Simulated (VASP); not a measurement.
# Sn3Se (Fm-3m) in VASP: single point with PBE

Aim: the single point of Sn3Se with PBE.

Everything below comes from runs of VASP 6.6.1. Logs are shortened: lines on timing, memory, paths and dates and some standing lists are left out, and cuts for length are marked.

### 1 The cell of the first run

Symmetry: Fm-3m, No. 225, cubic system. The conventional cell has a = 7.466 Å, b = 7.466 Å, c = 7.466 Å, α = 90.00°, β = 90.00°, γ = 90.00°. Sn (site symmetry -43m) has 10 Sn at 3.23 to 3.73 Å and 4 Se at 3.23 Å within 4.3 Å. Sn (site symmetry m-3m) has 8 Sn at 3.23 Å and 6 Se at 3.73 Å within 4.3 Å. Within 4.3 Å of Se (site symmetry m-3m) lie 14 Sn at 3.23 to 3.73 Å.

### 2 Single point, PBE

Input file INCAR:

```
PREC = Accurate
ENCUT = 500
EDIFF = 1E-6
ISMEAR = 0
SIGMA = 0.025
LREAL = F
LASPH = T
NELM = 120
ALGO = Normal
ISIF = 2
LWAVE = F
LCHARG = F
GGA = PE
NBANDS = 32
GGA_COMPAT = F
```

Input file KPOINTS:

```
regular mesh
0
Gamma
  6 6 6
```

Input file POSCAR:

```
Sn3Se
1.0
    0.0000000000      3.7331380000      3.7331380000
    3.7331380000      0.0000000000      3.7331380000
    3.7331380000      3.7331380000      0.0000000000
Sn Se
3 1
Direct
    0.2500000000      0.2500000000      0.2500000000
    0.7500000000      0.7500000000      0.7500000000
    0.5000000000      0.5000000000      0.5000000000
    0.0000000000      0.0000000000      0.0000000000
```

Potentials or basis: VASP PAW PBE potentials, release 64 (Sn_d, Se).

On the command line:

```sh
$ cat potpaw_PBE.64/Sn_d/POTCAR potpaw_PBE.64/Se/POTCAR > POTCAR
$ mpirun -np 1 vasp_std > vasp.out
```

OUTCAR:

```text
PREC = Accurate
   ENCUT = 500
   EDIFF = 1E-6
   ISMEAR = 0
   LREAL = F
   LASPH = T
   NELM = 120
   ISIF = 2
   GGA = PE

 ion  position               nearest neighbor table
   1  0.250  0.250  0.250-   4 3.23   4 3.23   4 3.23   3 3.23   3 3.23   3 3.23   4 3.23   3 3.23
                             2 3.73   2 3.73   2 3.73   2 3.73   2 3.73   2 3.73
   2  0.750  0.750  0.750-   3 3.23   3 3.23   3 3.23   4 3.23   4 3.23   4 3.23   4 3.23   3 3.23
                             1 3.73   1 3.73   1 3.73   1 3.73   1 3.73   1 3.73
   3  0.500  0.500  0.500-   1 3.23   1 3.23   1 3.23   2 3.23   2 3.23   2 3.23   2 3.23   1 3.23

   4  0.000  0.000  0.000-   2 3.23   2 3.23   2 3.23   1 3.23   1 3.23   1 3.23   2 3.23   1 3.23

  LATTYP: Found a face centered cubic cell.
 ALAT       =     7.4662760000

  Lattice vectors:

 A1 = (   0.0000000000,   3.7331380000,   3.7331380000)
 A2 = (   3.7331380000,   0.0000000000,   3.7331380000)
 A3 = (   3.7331380000,   3.7331380000,   0.0000000000)

Analysis of symmetry for initial positions (statically):
=====================================================================
 Subroutine PRICEL returns:
 Original cell was already a primitive cell.

 Routine SETGRP: Setting up the symmetry group for a
 face centered cubic supercell.

 Subroutine GETGRP returns: Found 48 space group operations
 (whereof 48 operations were pure point group operations)
 out of a pool of 48 trial point group operations.

The static configuration has the point symmetry O_h .

Analysis of symmetry for dynamics (positions and initial velocities):
=====================================================================
 Subroutine PRICEL returns:
 Original cell was already a primitive cell.

 Routine SETGRP: Setting up the symmetry group for a
 face centered cubic supercell.

 Subroutine GETGRP returns: Found 48 space group operations
 (whereof 48 operations were pure point group operations)
 out of a pool of 48 trial point group operations.

The dynamic configuration has the point symmetry O_h .

 Subroutine INISYM returns: Found 48 space group operations
 (whereof 48 operations are pure point group operations),
 and found     1 'primitive' translations

----------------------------------------------------------------------------------------

                                     Primitive cell

  volume of cell :     104.0524

  direct lattice vectors                    reciprocal lattice vectors
     0.000000000  3.733138000  3.733138000    -0.133935579  0.133935579  0.133935579
     3.733138000  0.000000000  3.733138000     0.133935579 -0.133935579  0.133935579
     3.733138000  3.733138000  0.000000000     0.133935579  0.133935579 -0.133935579

  length of vectors
     5.279454390  5.279454390  5.279454390     0.231983228  0.231983228  0.231983228

  position of ions in fractional coordinates (direct lattice)
     0.250000000  0.250000000  0.250000000
     0.750000000  0.750000000  0.750000000
     0.500000000  0.500000000  0.500000000
     0.000000000  0.000000000  0.000000000

  ion indices of the primitive-cell ions
   primitive index   ion index
                 1           1
                 2           2
                 3           3
                 4           4

----------------------------------------------------------------------------------------

 KPOINTS: regular mesh

Automatic generation of k-mesh.
 Grid dimensions read from file:
 generate k-points for:    6    6    6

 Generating k-lattice:

  Cartesian coordinates                     Fractional coordinates (reciprocal lattice)
    -0.022322597  0.022322597  0.022322597     0.166666667  0.000000000  0.000000000
     0.022322597 -0.022322597  0.022322597     0.000000000  0.166666667  0.000000000
     0.022322597  0.022322597 -0.022322597     0.000000000  0.000000000  0.166666667

  Length of vectors
     0.038663871  0.038663871  0.038663871

  Shift w.r.t. Gamma in fractional coordinates (k-lattice)
     0.000000000  0.000000000  0.000000000

 Subroutine IBZKPT returns following result:
 ===========================================

 Found     16 irreducible k-points:

 Following reciprocal coordinates:
            Coordinates               Weight
  0.000000  0.000000  0.000000      1.000000
  0.166667  0.000000  0.000000      8.000000
  0.333333  0.000000  0.000000      8.000000
  0.500000  0.000000  0.000000      4.000000
  0.166667  0.166667  0.000000      6.000000
  0.333333  0.166667  0.000000     24.000000
[... 8 lines left out ...]
 -0.333333  0.333333  0.166667     24.000000
 -0.333333  0.500000  0.166667     12.000000
   k-points           NKPTS =     16   k-points in BZ     NKDIM =     16   number of bands    NBANDS=     32
   number of dos      NEDOS =    301   number of ions     NIONS =      4
   total plane-waves  NPLWV =  64000
   dimension x,y,z NGX =    40 NGY =   40 NGZ =   40
   dimension x,y,z NGXF=    80 NGYF=   80 NGZF=   80
   ions per type =               3   1
   NGX,Y,Z   is equivalent  to a cutoff of  12.60, 12.60, 12.60 a.u.
   NGXF,Y,Z  is equivalent  to a cutoff of  25.19, 25.19, 25.19 a.u.
 SYSTEM =  unknown system
   PREC   = accura    normal or accurate (medium, high low for compatibility)
   ISTART =      0    job   : 0-new  1-cont  2-samecut
   ICHARG =      2    charge: 1-file 2-atom 10-const
   ISPIN  =      1    spin polarized calculation?
   LNONCOLLINEAR =      F non collinear calculations
   LSORBIT =      F    spin-orbit coupling
   LASPH  =      T    aspherical Exc in radial PAW
   ENCUT  =  500.0 eV  36.75 Ry    6.06 a.u.   9.63  9.63  9.63*2*pi/ulx,y,z
   NELM   =    120;   NELMIN=  2; NELMDL= -5     # of ELM steps
   EDIFF  = 0.1E-05   stopping-criterion for ELM
   LREAL  =      F    real-space projection
   EDIFFG = 0.1E-04   stopping-criterion for IOM
   NSW    =      0    number of steps for IOM
   IBRION =     -1    ionic relax: 0-MD 1-quasi-New 2-CG
   NFREE  =      0    steps in history (QN), initial steepest desc. (CG)
   ISIF   =      2    stress and relaxation
   ISYM   =      2    0-nonsym 1-usesym 2-fastsym
   POTIM  = 0.5000    time-step for ionic-motion
   TEBEG  =    0.0;   TEEND  =   0.0 temperature during run
   PSTRESS=    0.0 pullay stress
   NELECT =      48.0000    total number of electrons
   NUPDOWN=      -1.0000    fix difference up-down
   EMIN   =  10.00;   EMAX   =-10.00  energy-range for DOS
   EFERMI =   0.00;   METHOD = LEGACY
   ISMEAR =     0;   SIGMA  =   0.03  broadening in eV -4-tet -1-fermi 0-gaus
   EFERMI_NEDOS =   21; number of points for ismear=-14 and -15
   IALGO  =     38    algorithm
   IMIX   =      4    mixing-type and parameters
     AMIX     =   0.40;   BMIX     =  1.00
     AMIX_MAG =   1.60;   BMIX_MAG =  1.00
  volume/ion in A,a.u.               =      26.01       175.55
  Fermi-wavevector in a.u.,A,eV,Ry     =   1.264944  2.390397 21.770445  1.600083
  Thomas-Fermi vector in A             =   2.398223
   LORBIT       =      0    0 simple, 1 ext, 2 COOP (PROOUT), +10 PAW based schemes
   GGA     = PE    functional components
   LHFCALC =     F    Hartree Fock is set to
   AEXX    =    0.0000 exact exchange contribution
   IVDW    =     0    specifies the selected vdW correction
   LEPSILON=     F    determine dielectric tensor
   LRPA    =     F    only Hartree local field effects (RPA)
 non-spin polarized calculation
 Gauss-broadening in eV      SIGMA  =   0.03
  energy-cutoff  :      500.00
  volume of cell :      104.05
 maximum number of plane-waves:      2685
 NGX is ok and might be reduce to    40

 number of electron      48.0000025 magnetization

 Free energy of the ion-electron system (eV)
  ---------------------------------------------------
  ext. energy  EPLUGINS =         0.00000000
  ---------------------------------------------------
  free energy    TOTEN  =       -14.83985484 eV

  energy without entropy =      -14.83764012  energy(sigma->0) =      -14.83874748

 E-fermi :   7.2309     XC(G=0): -10.2915

 val. band max:        7.2303197368   @ k =   0.1667   0.1667   0.0000
 cond. band min:       7.2606882781   @ k =   0.5000   0.3333   0.1667
 fundamental gap:      0.0303685412
 Fermi energy:         7.2309360012

 k-point     1 :       0.0000    0.0000    0.0000
  band No.  band energies     occupation
      1     -14.4200      2.00000
      2     -14.4200      2.00000
      3     -14.3895      2.00000
      4     -14.3895      2.00000
      5     -14.3895      2.00000
      6     -14.3736      2.00000
[... 24 lines left out ...]
     31      13.7744      0.00000
     32      13.7744      0.00000

 k-point     2 :       0.1667    0.0000    0.0000
  band No.  band energies     occupation
      1     -14.4129      2.00000
      2     -14.4129      2.00000
      3     -14.3970      2.00000
      4     -14.3916      2.00000
      5     -14.3916      2.00000
      6     -14.3728      2.00000
[... 24 lines left out ...]
     31      12.3263      0.00000
     32      13.4582      0.00000

 k-point     3 :       0.3333    0.0000    0.0000
  band No.  band energies     occupation
      1     -14.3959      2.00000
      2     -14.3957      2.00000
      3     -14.3957      2.00000
      4     -14.3943      2.00000
      5     -14.3943      2.00000
      6     -14.3714      2.00000
[... 24 lines left out ...]
     31      11.9547      0.00000
     32      14.1350      0.00000

 k-point     4 :       0.5000    0.0000    0.0000
  band No.  band energies     occupation
      1     -14.3978      2.00000
      2     -14.3978      2.00000
      3     -14.3858      2.00000
      4     -14.3728      2.00000
      5     -14.3728      2.00000
      6     -14.3725      2.00000
[... 24 lines left out ...]
     31      13.0253      0.00000
     32      16.2926      0.00000

 k-point     5 :       0.1667    0.1667    0.0000
  band No.  band energies     occupation
      1     -14.4169      2.00000
      2     -14.4054      2.00000
      3     -14.3967      2.00000
      4     -14.3967      2.00000
      5     -14.3918      2.00000
      6     -14.3694      2.00000
[... 304 lines left out ...]
     31      12.5478      0.00000
     32      13.4224      0.00000

 k-point    14 :       0.5000    0.3333    0.1667
  band No.  band energies     occupation
      1     -14.4051      2.00000
      2     -14.3992      2.00000
      3     -14.3952      2.00000
      4     -14.3877      2.00000
      5     -14.3824      2.00000
      6     -14.3733      2.00000
[... 24 lines left out ...]
     31      12.2415      0.00000
     32      13.9426      0.00000

 k-point    15 :      -0.3333    0.3333    0.1667
  band No.  band energies     occupation
      1     -14.3978      2.00000
      2     -14.3978      2.00000
      3     -14.3899      2.00000
      4     -14.3885      2.00000
      5     -14.3826      2.00000
      6     -14.3817      2.00000
[... 24 lines left out ...]
     31      12.6677      0.00000
     32      15.4354      0.00000

 k-point    16 :      -0.3333    0.5000    0.1667
  band No.  band energies     occupation
      1     -14.4025      2.00000
      2     -14.3953      2.00000
      3     -14.3941      2.00000
      4     -14.3923      2.00000
      5     -14.3903      2.00000
      6     -14.3783      2.00000
[... 24 lines left out ...]
     31      12.1428      0.00000
     32      14.5199      0.00000

------------------------ aborting loop because EDIFF is reached ----------------------------------------

  FORCE on cell =-STRESS in cart. coord.  units (eV):
  Direction    XX          YY          ZZ          XY          YZ          ZX
  --------------------------------------------------------------------------------------
  -------------------------------------------------------------------------------------
  Total       -0.1964393     -0.1964393     -0.1964393      0.0000000      0.0000000     -0.0000000
  in kB       -3.0247322     -3.0247322     -3.0247322      0.0000000      0.0000000     -0.0000000
  external PRESSURE =      -3.0247322 kB  Pullay stress =       0.0000000 kB

 VOLUME and BASIS-vectors are now :
 -----------------------------------------------------------------------------
  energy-cutoff  :      500.00
  volume of cell :      104.05
      direct lattice vectors                 reciprocal lattice vectors
     0.000000000  3.733138000  3.733138000    -0.133935579  0.133935579  0.133935579
     3.733138000  0.000000000  3.733138000     0.133935579 -0.133935579  0.133935579
     3.733138000  3.733138000  0.000000000     0.133935579  0.133935579 -0.133935579

 POSITION                                       TOTAL-FORCE (eV/Angst)
 -----------------------------------------------------------------------------------
      1.86657      1.86657      1.86657         0.000000      0.000000      0.000000
      5.59971      5.59971      5.59971        -0.000000     -0.000000     -0.000000
      3.73314      3.73314      3.73314        -0.000000     -0.000000     -0.000000
      0.00000      0.00000      0.00000        -0.000000     -0.000000     -0.000000
 -----------------------------------------------------------------------------------
    total drift:                               -0.000000     -0.000000      0.000000

  FREE ENERGIE OF THE ION-ELECTRON SYSTEM (eV)
  ---------------------------------------------------
  free  energy   TOTEN  =       -14.8398548376 eV

  energy  without entropy=      -14.8376401189  energy(sigma->0) =      -14.83874748
```

It took 70 s on 1 thread of Intel Xeon 8481C, shared host; peak memory 0.25 GiB.

Results:

- Free energy: -14.8399 eV
- Pressure: -0.3 GPa
- Band gap on the k mesh: zero (bands 24 and 25 overlap by 1.92 eV)

Levels at points of the mesh, in eV from the Fermi level:
```csv
k point,band 20,band 21,band 22,band 23,band 24,band 25,band 26,band 27,band 28,band 29
"(0.00, 0.00, 0.00)",-2.87,-2.87,-2.87,-1.31,-1.31,-1.31,-0.56,-0.56,-0.56,4.08
"(0.50, 0.00, 0.00)",-3.37,-3.37,-2.16,-2.16,-0.88,0.34,2.08,2.08,3.50,3.50
"(0.50, 0.50, 0.00)",-4.82,-4.82,-0.35,0.44,0.44,0.97,2.73,2.73,3.25,4.08
```

Caveat: spin-orbit coupling is left out, which moves the levels of the heavy elements.

The gap in the log of VASP goes by the Fermi energy; the results here count the filled bands.